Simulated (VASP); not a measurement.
# Rb (P-1) in VASP: single point with r2SCAN

Aim: the single point of Rb with r2SCAN.

Everything below comes from runs of VASP 6.6.1. Logs are shortened: lines on timing, memory, paths and dates and some standing lists are left out, and cuts for length are marked.

## 1. The cell of the first run

The typed cell holds 1 atom: a = 5.148 Å, b = 5.148 Å, c = 6.337 Å, α = 56.05°, β = 44.70°, γ = 60.00°.

## 2. Single point, r2SCAN

File POSCAR:

```
Rb
1.0
    0.0000000000      3.6398846700      3.6398846700
    3.6398846700      0.0000000000      3.6398846700
    3.6398846700      5.0048414212      1.3649567512
Rb
1
Direct
    0.0000000000      0.0000000000      0.0000000000
```

File INCAR.step1:

```
ALGO = Normal
EDIFF = 1E-5
ENCUT = 550
GGA = PE
GGA_COMPAT = F
ISMEAR = -1
LASPH = T
LCHARG = F
LREAL = F
LWAVE = T
NBANDS = 10
NELM = 120
PREC = Accurate
SIGMA = 0.1
```

File INCAR.step2:

```
ALGO = Normal
EDIFF = 1E-6
ENCUT = 550
GGA_COMPAT = F
ISIF = 2
ISMEAR = -1
ISTART = 1
LASPH = T
LCHARG = F
LMIXTAU = T
LREAL = F
LWAVE = F
METAGGA = R2SCAN
NBANDS = 10
NELM = 120
PREC = Accurate
SIGMA = 0.1
```

File KPOINTS:

```
k-points
0
Gamma
  4 4 4
```

Potentials or basis: VASP PAW PBE potentials, release 64 (Rb_sv).

On the command line:

```bash
$ cat potpaw_PBE.64/Rb_sv/POTCAR > POTCAR
$ cp INCAR.step1 INCAR
$ mpirun -np 1 vasp_std > vasp.out
$ cp INCAR.step2 INCAR
$ mpirun -np 1 vasp_std > vasp.out
```

OUTCAR:

```text
EDIFF = 1E-6
   ENCUT = 550
   ISIF = 2
   ISMEAR = -1
   ISTART = 1
   LASPH = T
   LREAL = F
   METAGGA = R2SCAN
   NELM = 120
   PREC = Accurate

 ion  position               nearest neighbor table
   1  0.000  0.000  0.000-

  LATTYP: Found a triclinic cell.
 ALAT       =     5.1475742658
 B/A-ratio  =     3.8426065372
 C/A-ratio  =     1.0000000000
 COS(alpha) =     0.0325300024
 COS(beta)  =     0.5000000000
 COS(gamma) =     0.8620450644

  Lattice vectors:

 A1 = (  -3.6398846700,   3.6398846700,   0.0000000000)
 A2 = ( -18.1994233500,   5.9148125888,  -5.0048414212)
 A3 = (   0.0000000000,   3.6398846700,   3.6398846700)

Analysis of symmetry for initial positions (statically):
=====================================================================
 Subroutine PRICEL returns:
 Original cell was already a primitive cell.

 Routine SETGRP: Setting up the symmetry group for a
 triclinic supercell.

 Subroutine GETGRP returns: Found  2 space group operations
 (whereof  2 operations were pure point group operations)
 out of a pool of  2 trial point group operations.

The static configuration has the point symmetry S_2 .

Analysis of symmetry for dynamics (positions and initial velocities):
=====================================================================
 Subroutine PRICEL returns:
 Original cell was already a primitive cell.

 Routine SETGRP: Setting up the symmetry group for a
 triclinic supercell.

 Subroutine GETGRP returns: Found  2 space group operations
 (whereof  2 operations were pure point group operations)
 out of a pool of  2 trial point group operations.

The dynamic configuration has the point symmetry S_2 .

 Subroutine INISYM returns: Found  2 space group operations
 (whereof  2 operations are pure point group operations),
 and found     1 'primitive' translations

----------------------------------------------------------------------------------------

                                     Primitive cell

  volume of cell :      96.4479

  direct lattice vectors                    reciprocal lattice vectors
     0.000000000  3.639884670  3.639884670    -0.188879611  0.085854369  0.188879611
     3.639884670  0.000000000  3.639884670     0.137366990 -0.137366990  0.137366990
     3.639884670  5.004841421  1.364956751     0.137366990  0.137366990 -0.137366990

  length of vectors
     5.147574266  5.147574266  6.337215871     0.280574388  0.237926605  0.237926605

  position of ions in fractional coordinates (direct lattice)
     0.000000000  0.000000000  0.000000000

  ion indices of the primitive-cell ions
   primitive index   ion index
                 1           1

----------------------------------------------------------------------------------------

 KPOINTS: k-points

Automatic generation of k-mesh.
 Grid dimensions read from file:
 generate k-points for:    4    4    4

 Generating k-lattice:

  Cartesian coordinates                     Fractional coordinates (reciprocal lattice)
    -0.047219903  0.021463592  0.047219903     0.250000000  0.000000000  0.000000000
     0.034341747 -0.034341747  0.034341747     0.000000000  0.250000000 -0.000000000
     0.034341747  0.034341747 -0.034341747     0.000000000  0.000000000  0.250000000

  Length of vectors
     0.070143597  0.059481651  0.059481651

  Shift w.r.t. Gamma in fractional coordinates (k-lattice)
     0.000000000  0.000000000  0.000000000

 Subroutine IBZKPT returns following result:
 ===========================================

 Found     36 irreducible k-points:

 Following reciprocal coordinates:
            Coordinates               Weight
  0.000000  0.000000  0.000000      1.000000
  0.250000  0.000000  0.000000      2.000000
  0.500000  0.000000  0.000000      1.000000
  0.000000  0.250000  0.000000      2.000000
  0.250000  0.250000  0.000000      2.000000
  0.500000  0.250000 -0.000000      2.000000
[... 16 lines left out ...]
  0.000000 -0.250000  0.250000      2.000000
  0.250000 -0.250000  0.250000      2.000000
 [... further k-points ...]
   k-points           NKPTS =     36   k-points in BZ     NKDIM =     36   number of bands    NBANDS=     10
   number of dos      NEDOS =    301   number of ions     NIONS =      1
   total plane-waves  NPLWV =  76800
   dimension x,y,z NGX =    40 NGY =   40 NGZ =   48
   dimension x,y,z NGXF=    80 NGYF=   80 NGZF=   96
   ions per type =               1
   NGX,Y,Z   is equivalent  to a cutoff of  12.92, 12.92, 12.59 a.u.
   NGXF,Y,Z  is equivalent  to a cutoff of  25.84, 25.84, 25.18 a.u.
 SYSTEM =  unknown system
   PREC   = accura    normal or accurate (medium, high low for compatibility)
   ISTART =      1    job   : 0-new  1-cont  2-samecut
   ICHARG =      0    charge: 1-file 2-atom 10-const
   ISPIN  =      1    spin polarized calculation?
   LNONCOLLINEAR =      F non collinear calculations
   LSORBIT =      F    spin-orbit coupling
   LASPH  =      T    aspherical Exc in radial PAW
   ENCUT  =  550.0 eV  40.42 Ry    6.36 a.u.   9.84  9.84 12.12*2*pi/ulx,y,z
   NELM   =    120;   NELMIN=  2; NELMDL=  0     # of ELM steps
   EDIFF  = 0.1E-05   stopping-criterion for ELM
   LREAL  =      F    real-space projection
   EDIFFG = 0.1E-04   stopping-criterion for IOM
   NSW    =      0    number of steps for IOM
   IBRION =     -1    ionic relax: 0-MD 1-quasi-New 2-CG
   NFREE  =      0    steps in history (QN), initial steepest desc. (CG)
   ISIF   =      2    stress and relaxation
   ISYM   =      2    0-nonsym 1-usesym 2-fastsym
   POTIM  = 0.5000    time-step for ionic-motion
   TEBEG  =    0.0;   TEEND  =   0.0 temperature during run
   PSTRESS=    0.0 pullay stress
   NELECT =       9.0000    total number of electrons
   NUPDOWN=      -1.0000    fix difference up-down
   EMIN   =  10.00;   EMAX   =-10.00  energy-range for DOS
   EFERMI =   0.00;   METHOD = LEGACY
   ISMEAR =    -1;   SIGMA  =   0.10  broadening in eV -4-tet -1-fermi 0-gaus
   EFERMI_NEDOS =   21; number of points for ismear=-14 and -15
   IALGO  =     38    algorithm
   IMIX   =      4    mixing-type and parameters
     AMIX     =   0.40;   BMIX     =  1.00
     AMIX_MAG =   1.60;   BMIX_MAG =  1.00
  volume/ion in A,a.u.               =      96.45       650.86
  Fermi-wavevector in a.u.,A,eV,Ry     =   0.742548  1.403213  7.501953  0.551378
  Thomas-Fermi vector in A             =   1.837453
   LORBIT       =      0    0 simple, 1 ext, 2 COOP (PROOUT), +10 PAW based schemes
   METAGGA = R2SCAN    functional components
   LHFCALC =     F    Hartree Fock is set to
   AEXX    =    0.0000 exact exchange contribution
   IVDW    =     0    specifies the selected vdW correction
   LEPSILON=     F    determine dielectric tensor
   LRPA    =     F    only Hartree local field effects (RPA)
 non-spin polarized calculation
  energy-cutoff  :      550.00
  volume of cell :       96.45
 maximum number of plane-waves:      2840
   NGX = 19   NGY = 19   NGZ = 25

 number of electron       9.0000000 magnetization

 Free energy of the ion-electron system (eV)
  ---------------------------------------------------
  ext. energy  EPLUGINS =         0.00000000
  ---------------------------------------------------
  free energy    TOTEN  =       -13.88821745 eV

  energy without entropy =      -13.85752650  energy(sigma->0) =      -13.87287197

 E-fermi :  -0.0267     XC(G=0):  -5.5767

 val. band max:       -0.0476029954   @ k =   0.5000   0.2500   0.2500
 cond. band min:       0.0033810930   @ k =   0.5000   0.5000   0.5000
 fundamental gap:      0.0509840885
 Fermi energy:        -0.0266760697

 k-point     1 :       0.0000    0.0000    0.0000
  band No.  band energies     occupation
      1     -30.2188      2.00000
      2     -13.7110      2.00000
      3     -13.7076      2.00000
      4     -13.7013      2.00000
      5      -2.0637      2.00000
      6       3.1945      0.00000
      7       3.7219      0.00000
      8       4.1286      0.00000
      9       5.2217      0.00000
     10       6.0503      0.00000

 k-point     2 :       0.2500    0.0000    0.0000
  band No.  band energies     occupation
      1     -30.2146      2.00000
      2     -13.7763      2.00000
      3     -13.7259      2.00000
      4     -13.7102      2.00000
      5      -1.1271      1.99997
      6       2.8487      0.00000
      7       3.3006      0.00000
      8       3.8437      0.00000
      9       4.5479      0.00000
     10       4.6520      0.00000

 k-point     3 :       0.5000    0.0000    0.0000
  band No.  band energies     occupation
      1     -30.2105      2.00000
      2     -13.8474      2.00000
      3     -13.7425      2.00000
      4     -13.7110      2.00000
      5       0.7463      0.00088
      6       1.4695      0.00000
      7       2.2732      0.00000
      8       4.1818      0.00000
      9       4.2983      0.00000
     10       5.6088      0.00000

 k-point     4 :       0.0000    0.2500    0.0000
  band No.  band energies     occupation
      1     -30.2175      2.00000
      2     -13.7431      2.00000
      3     -13.7191      2.00000
      4     -13.7031      2.00000
      5      -1.3837      2.00000
      6       2.3935      0.00000
      7       2.8355      0.00000
      8       4.1218      0.00000
      9       5.3817      0.00000
     10       5.8861      0.00000
[... 222 lines left out ...]
 k-point    22 :      -0.2500    0.5000    0.2500
  band No.  band energies     occupation
      1     -30.2104      2.00000
      2     -13.8440      2.00000
      3     -13.7397      2.00000
      4     -13.7216      2.00000
      5       0.9055      0.00018
      6       1.6149      0.00000
      7       2.5792      0.00000
      8       2.7979      0.00000
      9       4.4720      0.00000
     10       5.5842      0.00000

 k-point    23 :       0.0000   -0.2500    0.2500
  band No.  band energies     occupation
      1     -30.2142      2.00000
      2     -13.7792      2.00000
      3     -13.7413      2.00000
      4     -13.7137      2.00000
      5      -0.3615      1.93210
      6       1.9677      0.00000
      7       2.2655      0.00000
      8       4.1767      0.00000
      9       4.5237      0.00000
     10       5.6720      0.00000

 k-point    24 :       0.2500   -0.2500    0.2500
  band No.  band energies     occupation
      1     -30.2162      2.00000
      2     -13.7672      2.00000
      3     -13.7374      2.00000
      4     -13.7044      2.00000
      5      -0.1373      1.50297
      6       1.2999      0.00000
      7       1.8763      0.00000
      8       4.4360      0.00000
      9       5.3338      0.00000
     10       5.9645      0.00000

 [... further k-points ...]

------------------------ aborting loop because EDIFF is reached ----------------------------------------

  FORCE on cell =-STRESS in cart. coord.  units (eV):
  Direction    XX          YY          ZZ          XY          YZ          ZX
  --------------------------------------------------------------------------------------
  -------------------------------------------------------------------------------------
  Total        0.1176319     -0.0397523     -0.0514225     -0.0297956     -0.0312984     -0.0602528
  in kB        1.9540822     -0.6603584     -0.8542229     -0.4949596     -0.5199235     -1.0009105
  external PRESSURE =       0.1465003 kB  Pullay stress =       0.0000000 kB

 VOLUME and BASIS-vectors are now :
 -----------------------------------------------------------------------------
  energy-cutoff  :      550.00
  volume of cell :       96.45
      direct lattice vectors                 reciprocal lattice vectors
     0.000000000  3.639884670  3.639884670    -0.188879611  0.085854369  0.188879611
     3.639884670  0.000000000  3.639884670     0.137366990 -0.137366990  0.137366990
     3.639884670  5.004841421  1.364956751     0.137366990  0.137366990 -0.137366990

 POSITION                                       TOTAL-FORCE (eV/Angst)
 -----------------------------------------------------------------------------------
      0.00000      0.00000      0.00000         0.000000      0.000000      0.000000
 -----------------------------------------------------------------------------------
    total drift:                                0.000000      0.000000     -0.000000

  FREE ENERGIE OF THE ION-ELECTRON SYSTEM (eV)
  ---------------------------------------------------
  free  energy   TOTEN  =       -13.8882174512 eV

  energy  without entropy=      -13.8575264977  energy(sigma->0) =      -13.87287197
```

Wall time 2.9 min (1 thread of Intel Xeon (Emerald Rapids), shared host); peak memory 0.29 GiB.

Results:

```
Free energy            : -13.8882 eV
Pressure               : 0.0 GPa
Band gap on the k mesh : zero (an odd number of electrons rules out a gap without spin polarisation)
```

Levels at points of the mesh, in eV from the Fermi level:
```csv
k point,band 1,band 2,band 3,band 4,band 5,band 6,band 7,band 8
"(0.00, 0.00, 0.00)",-30.19,-13.68,-13.68,-13.67,-2.04,3.22,3.75,4.16
"(0.50, 0.00, 0.00)",-30.18,-13.82,-13.72,-13.68,0.77,1.50,2.30,4.21
"(0.00, 0.50, 0.00)",-30.19,-13.75,-13.70,-13.68,0.25,0.50,2.47,4.77
"(0.50, 0.50, 0.00)",-30.18,-13.81,-13.73,-13.69,1.06,1.69,2.56,2.98
"(0.00, 0.00, 0.50)",-30.19,-13.82,-13.68,-13.67,0.28,0.53,3.74,4.04
"(0.50, 0.00, 0.50)",-30.19,-13.75,-13.70,-13.68,0.20,0.45,2.61,4.92
"(0.00, 0.50, 0.50)",-30.18,-13.82,-13.71,-13.68,0.72,1.35,2.54,3.95
"(0.50, 0.50, 0.50)",-30.19,-13.75,-13.69,-13.67,0.03,0.27,3.06,5.05
```

Caveat: the k points lie up to 0.37 Å⁻¹ apart, too coarse for converged energies and pressures of a metal; the PAW data sets were made with another functional, which shifts forces and pressure a little.

The gap in the log of VASP goes by the Fermi energy; the results here count the filled bands.